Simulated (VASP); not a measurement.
# SiSeS in VASP: further runs

SiSeS is run at these levels: PBE+D3(BJ); tasks: single point.

All numbers are computed with VASP 6.6.1; they aren't measurements. Logs are shortened: lines on timing, memory, paths and dates and some standing lists are left out, and cuts for length are marked.

## 1. The cell of the first run

The cell holds a slab with vacuum, 6 atoms: a = 3.301 Å, b = 3.301 Å, c = 23.622 Å, α = 90.00°, β = 90.00°, γ = 120.00°.

## 2. Single point, PBE+D3(BJ) (layers slid over each other)

INCAR

```
PREC = Accurate
ENCUT = 400
EDIFF = 1E-6
ISMEAR = 0
SIGMA = 0.1
LREAL = False
LASPH = True
NELM = 120
ALGO = Normal
ISIF = 2
LWAVE = False
LCHARG = True
LDIPOL = True
IDIPOL = 3
DIPOL = 0.5 0.5 0.382
GGA = PE
IVDW = 12
LELF = True
LVHAR = True
LVACPOTAV = True
NBANDS = 25
GGA_COMPAT = False
NELMDL = -8
```

KPOINTS

```
regular mesh
0
Gamma
  12 12 1
```

POSCAR

```
SiSeS
1.0
    3.3009977352      0.0000000000      0.0000000000
   -1.6504988676      2.8587478966      0.0000000000
    0.0000000000      0.0000000000     23.6224289082
Si S Se
2 2 2
Direct
    0.0000000000      0.0000000000      0.2598145224
    1.3333333333      0.6666666667      0.5108985441
    0.3333333333      0.6666666667      0.3200862402
    1.0000000000      0.0000000000      0.5711702620
    0.3333333333      0.6666666667      0.1904969221
    1.0000000000      0.0000000000      0.4415809439
```

Potentials or basis: VASP PAW PBE potentials, release 64 (Si, S, Se).

Command:

```
> cat potpaw_PBE.64/Si/POTCAR potpaw_PBE.64/S/POTCAR potpaw_PBE.64/Se/POTCAR > POTCAR
> mpirun -np 1 vasp_std > vasp.out
```

OUTCAR:

```text
PREC = Accurate
   ENCUT = 400
   EDIFF = 1E-6
   ISMEAR = 0
   LREAL = False
   LASPH = True
   NELM = 120
   ISIF = 2
   GGA = PE
   IVDW = 12
   NELMDL = -8
 IVDW          = 12

 ion  position               nearest neighbor table
   1  0.000  0.000  0.260-   3 2.38   3 2.38   3 2.38   5 2.51   5 2.51   5 2.51
   2  0.333  0.667  0.511-   4 2.38   4 2.38   4 2.38   6 2.51   6 2.51   6 2.51
   3  0.333  0.667  0.320-   1 2.38   1 2.38   1 2.38
   4  0.000  0.000  0.571-   2 2.38   2 2.38   2 2.38
   5  0.333  0.667  0.190-   1 2.51   1 2.51   1 2.51
   6  0.000  0.000  0.442-   2 2.51   2 2.51   2 2.51

  LATTYP: Found a hexagonal cell.
 ALAT       =     3.3009977352
 C/A-ratio  =     7.1561481719

  Lattice vectors:

 A1 = (   3.3009977352,   0.0000000000,   0.0000000000)
 A2 = (  -1.6504988676,   2.8587478966,   0.0000000000)
 A3 = (   0.0000000000,   0.0000000000,  23.6224289082)

Analysis of symmetry for initial positions (statically):
=====================================================================
 Subroutine PRICEL returns:
 Original cell was already a primitive cell.

 Routine SETGRP: Setting up the symmetry group for a
 hexagonal supercell.

 Subroutine GETGRP returns: Found  6 space group operations
 (whereof  6 operations were pure point group operations)
 out of a pool of 24 trial point group operations.

The static configuration has the point symmetry C_3v.

Analysis of symmetry for dynamics (positions and initial velocities):
=====================================================================
 Subroutine PRICEL returns:
 Original cell was already a primitive cell.

 Routine SETGRP: Setting up the symmetry group for a
 hexagonal supercell.

 Subroutine GETGRP returns: Found  6 space group operations
 (whereof  6 operations were pure point group operations)
 out of a pool of 24 trial point group operations.

The dynamic configuration has the point symmetry C_3v.

 Subroutine INISYM returns: Found  6 space group operations
 (whereof  6 operations are pure point group operations),
 and found     1 'primitive' translations

----------------------------------------------------------------------------------------

                                     Primitive cell

  volume of cell :     222.9183

  direct lattice vectors                    reciprocal lattice vectors
     3.300997735  0.000000000  0.000000000     0.302938711  0.174901747  0.000000000
    -1.650498868  2.858747897  0.000000000     0.000000000  0.349803493  0.000000000
     0.000000000  0.000000000 23.622428908     0.000000000  0.000000000  0.042332649

  length of vectors
     3.300997735  3.300997735 23.622428908     0.349803493  0.349803493  0.042332649

  position of ions in fractional coordinates (direct lattice)
     0.000000000  0.000000000  0.259814522
     0.333333333  0.666666667  0.510898544
     0.333333333  0.666666667  0.320086240
     0.000000000  0.000000000  0.571170262
     0.333333333  0.666666667  0.190496922
     0.000000000  0.000000000  0.441580944

  ion indices of the primitive-cell ions
   primitive index   ion index
                 1           1
                 2           2
                 3           3
                 4           4
                 5           5
                 6           6

----------------------------------------------------------------------------------------

 KPOINTS: regular mesh

Automatic generation of k-mesh.
 Grid dimensions read from file:
 generate k-points for:   12   12    1

 Generating k-lattice:

  Cartesian coordinates                     Fractional coordinates (reciprocal lattice)
     0.025244893  0.014575146  0.000000000     0.083333333  0.000000000  0.000000000
     0.000000000  0.029150291  0.000000000     0.000000000  0.083333333  0.000000000
     0.000000000  0.000000000  0.042332649     0.000000000  0.000000000  1.000000000

  Length of vectors
     0.029150291  0.029150291  0.042332649

  Shift w.r.t. Gamma in fractional coordinates (k-lattice)
     0.000000000  0.000000000  0.000000000

 Subroutine IBZKPT returns following result:
 ===========================================

 Found     19 irreducible k-points:

 Following reciprocal coordinates:
            Coordinates               Weight
  0.000000  0.000000  0.000000      1.000000
  0.083333  0.000000  0.000000      6.000000
  0.166667  0.000000  0.000000      6.000000
  0.250000  0.000000  0.000000      6.000000
  0.333333  0.000000  0.000000      6.000000
  0.416667 -0.000000  0.000000      6.000000
[... 11 lines left out ...]
  0.333333  0.250000  0.000000     12.000000
  0.333333  0.333333  0.000000      2.000000
   k-points           NKPTS =     19   k-points in BZ     NKDIM =     19   number of bands    NBANDS=     25
   number of dos      NEDOS =    301   number of ions     NIONS =      6
   total plane-waves  NPLWV =  92160
   dimension x,y,z NGX =    24 NGY =   24 NGZ =  160
   dimension x,y,z NGXF=    48 NGYF=   48 NGZF=  320
   ions per type =               2   2   2
   NGX,Y,Z   is equivalent  to a cutoff of  12.09, 12.09, 11.26 a.u.
   NGXF,Y,Z  is equivalent  to a cutoff of  24.17, 24.17, 22.52 a.u.
 SYSTEM =  unknown system
   PREC   = accura    normal or accurate (medium, high low for compatibility)
   ISTART =      0    job   : 0-new  1-cont  2-samecut
   ICHARG =      2    charge: 1-file 2-atom 10-const
   ISPIN  =      1    spin polarized calculation?
   LNONCOLLINEAR =      F non collinear calculations
   LSORBIT =      F    spin-orbit coupling
   LASPH  =      T    aspherical Exc in radial PAW
   ENCUT  =  400.0 eV  29.40 Ry    5.42 a.u.   5.38  5.38 38.52*2*pi/ulx,y,z
   NELM   =    120;   NELMIN=  2; NELMDL= -8     # of ELM steps
   EDIFF  = 0.1E-05   stopping-criterion for ELM
   LREAL  =      F    real-space projection
[... 7 lines left out ...]
   TEBEG  =    0.0;   TEEND  =   0.0 temperature during run
   PSTRESS=    0.0 pullay stress
   NELECT =      32.0000    total number of electrons
   NUPDOWN=      -1.0000    fix difference up-down
   EMIN   =  10.00;   EMAX   =-10.00  energy-range for DOS
   EFERMI =   0.00;   METHOD = LEGACY
   ISMEAR =     0;   SIGMA  =   0.10  broadening in eV -4-tet -1-fermi 0-gaus
   EFERMI_NEDOS =   21; number of points for ismear=-14 and -15
   IALGO  =     38    algorithm
   IMIX   =      4    mixing-type and parameters
     AMIX     =   0.40;   BMIX     =  1.00
     AMIX_MAG =   1.60;   BMIX_MAG =  1.00
  volume/ion in A,a.u.               =      37.15       250.72
  Fermi-wavevector in a.u.,A,eV,Ry     =   0.857188  1.619851  9.997179  0.734772
  Thomas-Fermi vector in A             =   1.974204
   LORBIT       =      0    0 simple, 1 ext, 2 COOP (PROOUT), +10 PAW based schemes
   GGA     = PE    functional components
   LHFCALC =     F    Hartree Fock is set to
   AEXX    =    0.0000 exact exchange contribution
   IVDW    =    12    specifies the selected vdW correction
   LEPSILON=     F    determine dielectric tensor
   LRPA    =     F    only Hartree local field effects (RPA)
 non-spin polarized calculation
 Gauss-broadening in eV      SIGMA  =   0.10
  energy-cutoff  :      400.00
  volume of cell :      222.92
 maximum number of plane-waves:      4109
 NGX is ok and might be reduce to    24
   NGX = 11   NGY = 11   NGZ = 77

 dipolmoment           0.000000      0.000000     -0.177920 electrons x Angstroem

 number of electron      31.9999996 magnetization

 dipolmoment           0.000000      0.000000      0.014534 electrons x Angstroem

 Free energy of the ion-electron system (eV)
  ---------------------------------------------------
  ext. energy  EPLUGINS =         0.00000000
  ---------------------------------------------------
  free energy    TOTEN  =       -25.97004945 eV

  energy without entropy =      -25.96117770  energy(sigma->0) =      -25.96561358

 E-fermi :   0.6267     XC(G=0):  -5.5804

 val. band max:        0.6027754078   @ k =   0.0833   0.0833   0.0000
 cond. band min:       0.6356252376   @ k =   0.5000   0.0000   0.0000
 fundamental gap:      0.0328498298
 Fermi energy:         0.6266981682

 k-point     1 :       0.0000    0.0000    0.0000
  band No.  band energies     occupation
      1     -15.4508      2.00000
      2     -15.3252      2.00000
      3     -13.5873      2.00000
      4     -13.3116      2.00000
      5      -7.2752      2.00000
      6      -6.4640      2.00000
[... 17 lines left out ...]
     24       5.2642      0.00000
     25       5.5787      0.00000

 k-point     2 :       0.0833    0.0000    0.0000
  band No.  band energies     occupation
      1     -15.3520      2.00000
      2     -15.2268      2.00000
      3     -13.5009      2.00000
      4     -13.2280      2.00000
      5      -7.1968      2.00000
      6      -6.4141      2.00000
[... 17 lines left out ...]
     24       5.4608      0.00000
     25       6.0136      0.00000

 k-point     3 :       0.1667    0.0000    0.0000
  band No.  band energies     occupation
      1     -15.0617      2.00000
      2     -14.9379      2.00000
      3     -13.2490      2.00000
      4     -12.9856      2.00000
      5      -6.9881      2.00000
      6      -6.3212      2.00000
[... 17 lines left out ...]
     24       5.7982      0.00000
     25       6.1176      0.00000

 k-point     4 :       0.2500    0.0000    0.0000
  band No.  band energies     occupation
      1     -14.6016      2.00000
      2     -14.4813      2.00000
      3     -12.8583      2.00000
      4     -12.6139      2.00000
      5      -6.8075      2.00000
      6      -6.4784      2.00000
[... 17 lines left out ...]
     24       5.6917      0.00000
     25       5.9320      0.00000

 k-point     5 :       0.3333    0.0000    0.0000
  band No.  band energies     occupation
      1     -14.0256      2.00000
      2     -13.9137      2.00000
      3     -12.3879      2.00000
      4     -12.1782      2.00000
      5      -7.2934      2.00000
      6      -7.2329      2.00000
[... 17 lines left out ...]
     24       5.8168      0.00000
     25       6.4746      0.00000

 k-point     6 :       0.4167   -0.0000    0.0000
  band No.  band energies     occupation
      1     -13.4656      2.00000
      2     -13.3723      2.00000
      3     -11.9580      2.00000
      4     -11.8037      2.00000
      5      -8.2033      2.00000
      6      -8.1109      2.00000
[... 17 lines left out ...]
     24       5.8305      0.00000
     25       6.9511      0.00000
[... 253 lines left out ...]
 k-point    16 :       0.4167    0.1667    0.0000
  band No.  band energies     occupation
      1     -13.0313      2.00000
      2     -12.9665      2.00000
      3     -11.6342      2.00000
      4     -11.5447      2.00000
      5      -8.3891      2.00000
      6      -8.3243      2.00000
[... 17 lines left out ...]
     24       5.9170      0.00000
     25       7.8493      0.00000

 k-point    17 :       0.2500    0.2500    0.0000
  band No.  band energies     occupation
      1     -13.2919      2.00000
      2     -13.2037      2.00000
      3     -11.8197      2.00000
      4     -11.6796      2.00000
      5      -7.8384      2.00000
      6      -7.7532      2.00000
[... 17 lines left out ...]
     24       6.4899      0.00000
     25       7.4625      0.00000

 k-point    18 :       0.3333    0.2500    0.0000
  band No.  band energies     occupation
      1     -12.9291      2.00000
      2     -12.8713      2.00000
      3     -11.5542      2.00000
      4     -11.4807      2.00000
      5      -8.1743      2.00000
      6      -8.1172      2.00000
[... 17 lines left out ...]
     24       6.7895      0.00000
     25       7.9949      0.00000

 k-point    19 :       0.3333    0.3333    0.0000
  band No.  band energies     occupation
      1     -12.7885      2.00000
      2     -12.7515      2.00000
      3     -11.4420      2.00000
      4     -11.4223      2.00000
      5      -8.1580      2.00000
      6      -8.1297      2.00000
[... 17 lines left out ...]
     24       7.5601      0.00000
     25       7.7644      0.00000

------------------------ aborting loop because EDIFF is reached ----------------------------------------

 Edisp (eV)   -1.90880

 E8    (eV) :    -0.7781

  FORCE on cell =-STRESS in cart. coord.  units (eV):
  Direction    XX          YY          ZZ          XY          YZ          ZX
  --------------------------------------------------------------------------------------
  -------------------------------------------------------------------------------------
  Total       0.11570     0.11570    -0.49249     0.00000    -0.00000     0.00000
  in kB       0.83160     0.83160    -3.53970     0.00000    -0.00000     0.00000
  external pressure =       -0.63 kB  Pullay stress =        0.00 kB

 VOLUME and BASIS-vectors are now :
 -----------------------------------------------------------------------------
  energy-cutoff  :      400.00
  volume of cell :      222.92
      direct lattice vectors                 reciprocal lattice vectors
     3.300997735  0.000000000  0.000000000     0.302938711  0.174901747  0.000000000
    -1.650498868  2.858747897  0.000000000     0.000000000  0.349803493  0.000000000
     0.000000000  0.000000000 23.622428908     0.000000000  0.000000000  0.042332649

 POSITION                                       TOTAL-FORCE (eV/Angst)
 -----------------------------------------------------------------------------------
      0.00000      0.00000      6.13745        -0.000000      0.000000     -0.080565
     -0.00000      1.90583     12.06866         0.000000      0.000000     -0.036285
     -0.00000      1.90583      7.56121        -0.000000      0.000000      0.075682
      0.00000      0.00000     13.49243        -0.000000     -0.000000     -0.035250
     -0.00000      1.90583      4.50000        -0.000000      0.000000      0.068490
      0.00000      0.00000     10.43121         0.000000      0.000000      0.007928
 -----------------------------------------------------------------------------------
    total drift:                                0.000000     -0.000000     -0.000044

  FREE ENERGIE OF THE ION-ELECTRON SYSTEM (eV)
  ---------------------------------------------------
  free  energy   TOTEN  =       -27.8788487410 eV

  energy  without entropy=      -27.8699769855  energy(sigma->0) =      -27.87441286

 vacuum level on the upper side and lower side of the slab         5.918         5.639
```

Wall time 3.6 min (1 thread of Intel Xeon 8481C, shared host); peak memory 0.31 GiB.

What came out:

```
Free energy                : -27.8788 eV
Largest force              : 0.081 eV/Å
Band gap on the k mesh     : zero (bands 16 and 17 overlap by 0.91 eV)
Dispersion energy per atom : -0.318 eV
```

Forces in eV/Å, atoms in the order of the input:
```
Si   0.000  0.000 -0.081
Si   0.000  0.000 -0.036
S    0.000  0.000  0.076
S    0.000  0.000 -0.035
Se   0.000  0.000  0.068
Se   0.000  0.000  0.008
```

Caveat: the cell differs from its parent crystal (layers slid over each other).

## 3. Single point, PBE+D3(BJ)

INCAR

```
ALGO     = Normal         # electronic algorithm
DIPOL    = 0.5 0.5 0.382
EDIFF    = 1E-6           # SCF threshold, eV
ENCUT    = 400            # plane-wave cutoff, eV
GGA      = PE             # functional
GGA_COMPAT= F            
IDIPOL   = 3            
ISIF     = 2              # what is computed and relaxed
ISMEAR   = 0              # smearing method
IVDW     = 12             # dispersion correction
LASPH    = T              # aspherical terms in the spheres
LCHARG   = F              # write CHGCAR
LDIPOL   = T            
LREAL    = F              # projectors in reciprocal space
LWAVE    = F              # write WAVECAR
NBANDS   = 25             # bands
NELM     = 120            # most SCF steps
NELMDL   = -8           
PREC     = Accurate       # precision mode
SIGMA    = 0.1            # smearing width, eV
```

KPOINTS

```
k-points
0
Gamma
  12 12 1
```

POSCAR

```
SiSeS
1.0
    3.3009977352      0.0000000000      0.0000000000
   -1.6504988676      2.8587478966      0.0000000000
    0.0000000000      0.0000000000     23.6224289082
Si S Se
2 2 2
Direct
    0.0000000000      0.0000000000      0.2598145224
    0.6666666667      1.3333333333      0.5108985441
    0.3333333333      0.6666666667      0.3200862402
    0.3333333333      0.6666666667      0.5711702620
    0.3333333333      0.6666666667      0.1904969221
    0.3333333333      0.6666666667      0.4415809439
```

Potentials or basis: VASP PAW PBE potentials, release 64 (Si, S, Se).

Command:

```
> cat potpaw_PBE.64/Si/POTCAR potpaw_PBE.64/S/POTCAR potpaw_PBE.64/Se/POTCAR > POTCAR
> mpirun -np 1 vasp_std > vasp.out
```

Wall time 2.8 min (1 thread of Intel Xeon 8481C, shared host); peak memory 0.31 GiB.

It converged, with:

- Free energy: -27.4440 eV
- Largest force: 0.705 eV/Å
- Band gap on the k mesh: zero (bands 16 and 17 overlap by 0.77 eV)
- Dispersion energy per atom: -0.318 eV

Forces in eV/Å, atoms in the order of the input:
```
Si   0.000  0.000 -0.192
Si   0.000  0.000  0.243
S    0.000  0.000 -0.705
S    0.000  0.000  0.107
Se   0.000  0.000 -0.052
Se   0.000  0.000  0.599
```

Levels at points of the mesh, in eV from the Fermi level:
| k point | band 12 | band 13 | band 14 | band 15 | band 16 | band 17 | band 18 | band 19 | band 20 | band 21 |
| --- | --- | --- | --- | --- | --- | --- | --- | --- | --- | --- |
| (0.00, 0.00, 0.00) | -1.55 | 0.33 | 0.33 | 0.50 | 0.50 | 1.30 | 1.92 | 3.59 | 3.59 | 3.68 |
| (0.50, 0.00, 0.00) | -3.35 | -1.87 | -1.32 | -1.11 | -0.76 | -0.27 | -0.02 | 1.28 | 1.39 | 3.44 |

The gap in the log of VASP goes by the Fermi energy; the results here count the filled bands.